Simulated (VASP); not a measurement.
# Ir (Fm-3m) in VASP: notebook, part 2 of 2

VASP 6.6.1.

### 4 Relaxation of cell and atoms, PBE

Input file INCAR:

```
  PREC = Accurate
  ENCUT = 600
  EDIFF = 1E-7
  ISMEAR = 0
  SIGMA = 0.1
  LREAL = F
  LASPH = T
  NELM = 100
  ALGO = Normal
  ISIF = 3
  LWAVE = F
  LCHARG = F
  GGA = PE
  IBRION = 2
  NSW = 80
  EDIFFG = -0.05
```

Input file KPOINTS:

```
Automatic mesh
0
Gamma
  8 8 8
```

Input file POSCAR:

```
Ir
1.0
    0.0000000000      1.9057899381      1.9057899381
    1.9057899381      0.0000000000      1.9057899381
    1.9057899381      1.9057899381      0.0000000000
Ir
1
Direct
    0.0000000000      0.0000000000      0.0000000000
```

Potentials or basis: VASP PAW PBE potentials, release 64 (Ir).

Started as:

```
cat potpaw_PBE.64/Ir/POTCAR > POTCAR
mpirun -np 1 vasp_std > vasp.out
```

OUTCAR:

```text
PREC = Accurate
   ENCUT = 600
   EDIFF = 1E-7
   ISMEAR = 0
   LREAL = F
   LASPH = T
   NELM = 100
   ISIF = 3
   GGA = PE
   IBRION = 2
   NSW = 80
   EDIFFG = -0.05

 ion  position               nearest neighbor table
   1  0.000  0.000  0.000-

  LATTYP: Found a face centered cubic cell.
 ALAT       =     3.8115798762

  Lattice vectors:

 A1 = (   0.0000000000,   1.9057899381,   1.9057899381)
 A2 = (   1.9057899381,   0.0000000000,   1.9057899381)
 A3 = (   1.9057899381,   1.9057899381,   0.0000000000)

Analysis of symmetry for initial positions (statically):
=====================================================================
 Subroutine PRICEL returns:
 Original cell was already a primitive cell.

 Routine SETGRP: Setting up the symmetry group for a
 face centered cubic supercell.

 Subroutine GETGRP returns: Found 48 space group operations
 (whereof 48 operations were pure point group operations)
 out of a pool of 48 trial point group operations.

The static configuration has the point symmetry O_h .

Analysis of symmetry for dynamics (positions and initial velocities):
=====================================================================
 Subroutine PRICEL returns:
 Original cell was already a primitive cell.

 Routine SETGRP: Setting up the symmetry group for a
 face centered cubic supercell.

 Subroutine GETGRP returns: Found 48 space group operations
 (whereof 48 operations were pure point group operations)
 out of a pool of 48 trial point group operations.

The dynamic configuration has the point symmetry O_h .

 Subroutine INISYM returns: Found 48 space group operations
 (whereof 48 operations are pure point group operations),
 and found     1 'primitive' translations

----------------------------------------------------------------------------------------

                                     Primitive cell

  volume of cell :      13.8438

  direct lattice vectors                    reciprocal lattice vectors
     0.000000000  1.905789938  1.905789938    -0.262358401  0.262358401  0.262358401
     1.905789938  0.000000000  1.905789938     0.262358401 -0.262358401  0.262358401
[... 91 lines left out ...]
   POTIM  = 0.5000    time-step for ionic-motion
   TEBEG  =    0.0;   TEEND  =   0.0 temperature during run
   PSTRESS=    0.0 pullay stress
   NELECT =       9.0000    total number of electrons
   NUPDOWN=      -1.0000    fix difference up-down
   EMIN   =  10.00;   EMAX   =-10.00  energy-range for DOS
   EFERMI =   0.00;   METHOD = LEGACY
   ISMEAR =     0;   SIGMA  =   0.10  broadening in eV -4-tet -1-fermi 0-gaus
   EFERMI_NEDOS =   21; number of points for ismear=-14 and -15
   IALGO  =     38    algorithm
   IMIX   =      4    mixing-type and parameters
     AMIX     =   0.40;   BMIX     =  1.00
     AMIX_MAG =   1.60;   BMIX_MAG =  1.00
  volume/ion in A,a.u.               =      13.84        93.42
  Fermi-wavevector in a.u.,A,eV,Ry     =   1.418199  2.680008 27.365257  2.011290
  Thomas-Fermi vector in A             =   2.539350
   LORBIT       =      0    0 simple, 1 ext, 2 COOP (PROOUT), +10 PAW based schemes
   GGA     = PE    functional components
   LHFCALC =     F    Hartree Fock is set to
   AEXX    =    0.0000 exact exchange contribution
   IVDW    =     0    specifies the selected vdW correction
   LEPSILON=     F    determine dielectric tensor
   LRPA    =     F    only Hartree local field effects (RPA)
 conjugate gradient relaxation of ions
 non-spin polarized calculation
 Gauss-broadening in eV      SIGMA  =   0.10
  energy-cutoff  :      600.00
  volume of cell :       13.84
 maximum number of plane-waves:       477
 NGX is ok and might be reduce to    24
   NGX = 11   NGY = 11   NGZ = 11

--------------------------------------- Ionic step        1  -------------------------------------------

 number of electron       9.0000000 magnetization

 Free energy of the ion-electron system (eV)
  ---------------------------------------------------
  ext. energy  EPLUGINS =         0.00000000
  ---------------------------------------------------
  free energy    TOTEN  =        -8.73813716 eV

  energy without entropy =       -8.72981622  energy(sigma->0) =       -8.73397669

 E-fermi :  10.8471     XC(G=0): -14.1164

 val. band max:       10.8011439459   @ k =  -0.3750   0.1250   0.0000
 cond. band min:      10.8704495824   @ k =  -0.3750   0.2500   0.0000
 fundamental gap:      0.0693056365
 Fermi energy:        10.8470866991

 k-point     1 :       0.0000    0.0000    0.0000
  band No.  band energies     occupation
      1      -0.5680      2.00000
      2       6.7714      2.00000
      3       6.7714      2.00000
      4       6.7714      2.00000
      5       9.5668      2.00000
      6       9.5668      2.00000
      7      25.0503      0.00000
      8      30.7908      0.00000
[... 357 lines left out ...]
--------------------------------------- Ionic step        4  -------------------------------------------

 number of electron       9.0000000 magnetization

 Free energy of the ion-electron system (eV)
  ---------------------------------------------------
  ext. energy  EPLUGINS =         0.00000000
  ---------------------------------------------------
  free energy    TOTEN  =        -8.78230148 eV

  energy without entropy =       -8.77337847  energy(sigma->0) =       -8.77783998

 E-fermi :   9.9373     XC(G=0): -13.8071

 val. band max:        9.8935315171   @ k =  -0.3750   0.1250   0.0000
 cond. band min:       9.9570550035   @ k =  -0.3750   0.2500   0.0000
 fundamental gap:      0.0635234864
 Fermi energy:         9.9372666110

 k-point     1 :       0.0000    0.0000    0.0000
  band No.  band energies     occupation
      1      -0.9082      2.00000
      2       6.1774      2.00000
      3       6.1774      2.00000
      4       6.1774      2.00000
      5       8.7497      2.00000
      6       8.7497      2.00000
      7      24.2541      0.00000
      8      29.6821      0.00000
[... 281 lines left out ...]
  FREE ENERGIE OF THE ION-ELECTRON SYSTEM (eV)
  ---------------------------------------------------
  free  energy   TOTEN  =        -8.7823014816 eV

  energy  without entropy=       -8.7733784748  energy(sigma->0) =       -8.77783998

 reached required accuracy - stopping structural energy minimisation
```

CONTCAR:

```text
Ir
   1.00000000000000
    -0.0000000000000000    1.9391079292563962    1.9391079292563962
     1.9391079292563962    0.0000000000000000    1.9391079292563962
     1.9391079292563962    1.9391079292563962    0.0000000000000000
  Ir
     1
Direct
     0.0000000000000000    0.0000000000000000    0.0000000000000000

  0.00000000E+00  0.00000000E+00  0.00000000E+00
```

It took 7.1 s on 1 thread of Intel Xeon 6975P-C (Granite Rapids), shared host; peak memory 0.14 GiB.

What came out:

```yaml
Free_energy: -8.7823 eV
Relaxed_volume: 14.58 Å³/atom
Relaxed_cell: a = 2.742 Å, b = 2.742 Å, c = 2.742 Å, α = 60.00°, β = 60.00°, γ = 60.00°
Space_group_after_relaxing_to_0.05_Å: Fm-3m (No. 225)
Energy_gained_by_relaxing: 44.2 meV/atom
Ionic_steps: 4
Pressure_after_relaxing: -0.1 GPa
```

Step by step:
| step | energy change (eV) | largest force (eV/Å) | pressure (GPa) | volume (Å³) |
| --- | --- | --- | --- | --- |
| 1 | 0.0000 | 0.0000 | 20.39 | 13.84 |
| 2 | 0.4351 | 0.0000 | -40.30 | 17.68 |
| 3 | -0.0438 | 0.0000 | -1.62 | 14.65 |
| 4 | -0.0442 | 0.0000 | -0.15 | 14.58 |

Final structure:
```
CELL_PARAMETERS angstrom
0.00000 1.93911 1.93911
1.93911 0.00000 1.93911
1.93911 1.93911 0.00000
ATOMIC_POSITIONS crystal
Ir 0.00000 0.00000 0.00000
```

Levels at points of the mesh, in eV from the Fermi level:
```csv
k point,band 2,band 3,band 4,band 5,band 6,band 7
"(0.00, 0.00, 0.00)",-3.76,-3.76,-3.76,-1.19,-1.19,14.32
"(0.50, 0.00, 0.00)",-3.85,-3.85,-0.73,0.80,0.80,6.91
"(0.50, 0.50, 0.00)",-7.07,0.77,1.34,1.34,1.65,10.06
```

Caveat: spin-orbit coupling is left out, which moves the levels of the heavy elements.

### 5 Single point, PBE

This run uses another cell than the first one, of 14.50 Å³/atom, 1.047 times its volume.

Input file INCAR:

```
SYSTEM = Ir
PREC = Accurate
ENCUT = 520
EDIFF = 1E-6
ISMEAR = 0
SIGMA = 0.1
LREAL = .False.
LASPH = .True.
NELM = 100
ALGO = Normal
ISIF = 2
LWAVE = .False.
LCHARG = .False.
GGA = PE
NBANDS = 10
```

Input file KPOINTS:

```
Automatic mesh
0
Gamma
  18 18 18
  0 0 0
```

Input file POSCAR:

```
Ir
1.0
    0.0000000000      1.9353421168      1.9353421168
    1.9353421168      0.0000000000      1.9353421168
    1.9353421168      1.9353421168      0.0000000000
Ir
1
Direct
    0.0000000000      0.0000000000      0.0000000000
```

Started as:

```
cat potpaw_PBE.64/Ir/POTCAR > POTCAR
mpirun -np 1 vasp_std > vasp.out
```

Run time: 8.2 s. Hardware: 1 thread of Intel Xeon 6975P-C (Granite Rapids), shared host; peak memory 0.14 GiB.

The run converged. Its results:

```yaml
Free_energy: -8.8538 eV
Pressure: 0.5 GPa
```

Levels at points of the mesh, in eV from the Fermi level:
```
           k point  band 1  band 2  band 3  band 4  band 5  band 6  band 7  band 8  band 9
(0.00, 0.00, 0.00)  -10.89   -3.77   -3.77   -3.77   -1.19   -1.19   14.34   19.78   19.78
(0.50, 0.00, 0.00)   -7.87   -3.87   -3.87   -0.73    0.82    0.82    6.99   13.88   19.55
(0.50, 0.50, 0.00)   -7.66   -7.11    0.79    1.38    1.38    1.67   10.15   11.56   11.56
```

Caveat: spin-orbit coupling is left out, which moves the levels of the heavy elements.

### 6 Summary

```csv
task,cell,k mesh,cutoff (eV),gap on the mesh (eV),pressure (GPa)
single point,"a = 2.695 Å, angles 60.0°, 1 atom",8 × 8 × 8,520,none,20.3
single point,"a = 2.741 Å, angles 60.0°, 1 atom",8 × 8 × 8,520,none,0.1
relaxation of cell and atoms,"relaxed from a = 2.695 Å, angles 60.0°, 1 atom",8 × 8 × 8,600,none,-0.1
single point,"a = 2.737 Å, angles 60.0°, 1 atom",18 × 18 × 18,520,none,0.5
```

Alike in all rows: level PBE; potentials or basis VASP PAW PBE potentials, release 64 (Ir); no spin polarisation; smearing gaussian 0.1 eV.

Caveats: spin-orbit coupling is left out, which moves the levels of the heavy elements.

Total energies depend on the potentials used, so only differences within one code and one set of settings carry meaning.
